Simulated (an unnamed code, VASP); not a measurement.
# Two plane-wave programs on Ga2Si

```
Ga Si
1.0
     5.41240    0.00000    0.00000
     0.00000    5.41240    0.00000
     0.00000    0.00000    5.41240
Ga Si
4 2
Direct
  0.25000 0.25000 0.25000
  0.25000 0.75000 0.75000
  0.75000 0.75000 0.25000
  0.75000 0.25000 0.75000
  0.00000 0.00000 0.00000
  0.50000 0.50000 0.50000
```

Alike in both runs: functional PBE; k mesh 8 × 8 × 8; occupations gaussian, width 0.1 eV; no spin polarisation.

The unnamed code relaxed the structure, and its values are those at the end. VASP's run is a single point on that final structure, the one shown.

```csv
,VASP,unnamed code
version,VASP 6.6.1,unnamed code
potentials or method,"VASP PAW PBE potentials, release 64 (Ga_d, Si)","scalar-relativistic, plane waves, PAW"
plane-wave cutoff (eV),520,420
valence electrons in the cell,60,60
```

```csv
,VASP,unnamed code,unnamed code less VASP
gap on the k mesh at the Fermi level (eV),none,none,-
pressure (GPa),0.1,0.0,-0.06
```

A gap of «none» marks a metal or a gap that the smearing closes.

Time and hardware:

|  | unnamed code | VASP |
| --- | --- | --- |
| wall time | 26 s | not given |
| run on | 1 thread | 1 core |
| processor | Intel Xeon 6975P-C (Granite Rapids) | Intel Xeon Platinum 8488C (Sapphire Rapids) |
| launch command | `dft run input.yaml --threads 1 --pin off --max-ram 2560MiB --backend cpu --events-out ev --progress --plain --runs-dir out` | `mpirun -np 1 vasp_std > vasp.out` |

Each time is that of a single run on a host shared with other jobs, which can slow it. The unnamed code's time covers its whole relaxation, of 4 steps. The unnamed code was a development build. These times show the scale of the cost.
